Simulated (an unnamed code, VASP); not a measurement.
Two plane-wave programs on HfB2

```
Hf B
1.0
    -1.57299    2.72450    0.00000
     0.00000    0.00000    3.48509
     4.71898    2.72450    0.00000
Hf B
2 4
Direct
  0.50000 0.00000 0.50000
  0.00000 0.00000 0.00000
  0.50000 0.50000 0.16667
  0.00000 0.50000 0.66667
  0.00000 0.50000 0.33333
  0.50000 0.50000 0.83333
```

Alike in both runs: task single point; functional PBE; k mesh 8 × 6 × 4; occupations gaussian, width 0.2 eV; no spin polarisation.

|  | VASP | unnamed code |
| --- | --- | --- |
| version | VASP 6.6.1 | unnamed code |
| potentials or method | VASP PAW PBE potentials, release 64 (Hf_pv, B) | scalar-relativistic, plane waves, PAW |
| plane-wave cutoff (eV) | 520 | 420 |
| valence electrons in the cell | 32 | 64 |

|  | VASP | unnamed code | unnamed code less VASP |
| --- | --- | --- | --- |
| gap on the k mesh at the Fermi level (eV) | none | none | - |
| pressure (GPa) | -0.3 | 0.0 | +0.36 |
| traceless stress, the component that is largest in VASP (GPa) | -0.42 | -0.33 | +0.090 |
| rms of the force components (eV/Å) | 0.012 | 0.011 | -0.0007 |

Atom by atom the forces differ by 0.001 eV/Å (rms over components). A gap of «none» marks a metal or a gap that the smearing closes. VASP's potentials hold 32 valence electrons a cell and the unnamed code's 64, so a difference there can come from the potentials and not from the codes.

Neither program's run includes spin-orbit coupling.

Time and hardware:

- unnamed code: 6.7 s of wall time on 1 thread of an Arm Neoverse V1, started by `dft run input.yaml --threads 1 --pin off --max-ram 2560MiB --backend cpu --events-out ev --progress --plain --runs-dir out`.

Each time is that of a single run on a host shared with other jobs, which can slow it. A time includes anything else that the run computed. The unnamed code was a development build.
